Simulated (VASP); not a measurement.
V3Au, 4 atoms in the cell. Symmetry: Pm-3m, No. 221, cubic system. Conventional cell: a = 3.870 Å, b = 3.870 Å, c = 3.870 Å, α = 90.00°, β = 90.00°, γ = 90.00°. Within 3.6 Å of V (site symmetry 4/mmm) lie 8 V at 2.74 Å and 4 Au at 2.74 Å. Within 3.6 Å of Au (site symmetry m-3m) lie 12 V at 2.74 Å. 

* Program: VASP 6.6.1
* Task: single point
* Functional: r2SCAN
* Potentials or basis: VASP PAW PBE potentials, release 64 (V_sv, Au)
* Cutoff: 520 eV
* k mesh: 12 × 12 × 12
* Occupations: gaussian, width 0.1 eV
* Spin: collinear spin, ferromagnetic start
* Starting moments: [0.94, 0.94, 0.94, 0.0] μB
* Dipole correction: no
* Further INCAR settings: ALGO = Normal; EDIFF = 1e-07; NBANDS = 37

Potentials or basis: VASP PAW PBE potentials, release 64 (V_sv, Au).

Command:

```sh
$ cat potpaw_PBE.64/V_sv/POTCAR potpaw_PBE.64/Au/POTCAR > POTCAR
$ cp INCAR.step1 INCAR
$ mpirun -np 1 vasp_std > vasp.out
$ cp INCAR.step2 INCAR
$ mpirun -np 1 vasp_std > vasp.out
```

Hardware: 1 thread of Oxide Virtual Turin-like Processor (shared host).

Problem. Estimate the wall time of this run.

Solution. Run time: 23 min on 1 thread of Oxide Virtual Turin-like Processor, with other jobs on the host, peak memory 0.35 GiB. Counts: k points 84.
